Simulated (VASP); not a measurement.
BN: G0W0 quasiparticle levels with HSE06

The system is BN.

```
B N
1.0
     2.50084    0.00000    0.00000
    -1.25042    2.16579    0.00000
     0.00000    0.00000    6.89315
B N
2 2
Direct
  0.33333 0.66667 0.25000
  0.66667 0.33333 0.75000
  0.66667 0.33333 0.25000
  0.33333 0.66667 0.75000
```

```json
{
  "Program": "VASP 6.6.1",
  "Task": "G0W0 quasiparticle levels",
  "Functional": "HSE06",
  "Potentials or basis": "VASP PAW PBE potentials, release 64 (B_GW, N_GW)",
  "Cutoff": "500 eV",
  "k mesh": "6 × 6 × 2",
  "Occupations": "gaussian, width 0.01 eV",
  "Spin": "no spin polarisation",
  "Dipole correction": "no",
  "GW scheme": "G0W0",
  "GW iterations": "1",
  "Cutoff of the response function": "150",
  "Frequency points": "48",
  "Empty bands": "49",
  "Grid for exact exchange (PRECFOCK)": "Fast",
  "Further INCAR settings": "ALGO = EVGW0; EDIFF = 1e-08; NBANDS = 57",
  "Share of exact exchange": "0.25",
  "Screening parameter": "0.2 1/Å"
}
```

```
Quasiparticle gap                                   : 6.47 eV
Least direct quasiparticle gap                      : 7.00 eV
Band gap of the starting levels on the mesh         : 5.68 eV
Least direct gap of the starting levels on the mesh : 6.10 eV
```

Wall time 13 min on 1 thread of Intel(R) Xeon(R) 6975P-C (Granite Rapids), on a shared host, peak memory 0.75 GiB.

Caveat: the k points lie up to 0.48 Å⁻¹ apart; bands, screening cutoff and mesh are small and nothing is extrapolated, so the quasiparticle values aren't converged.
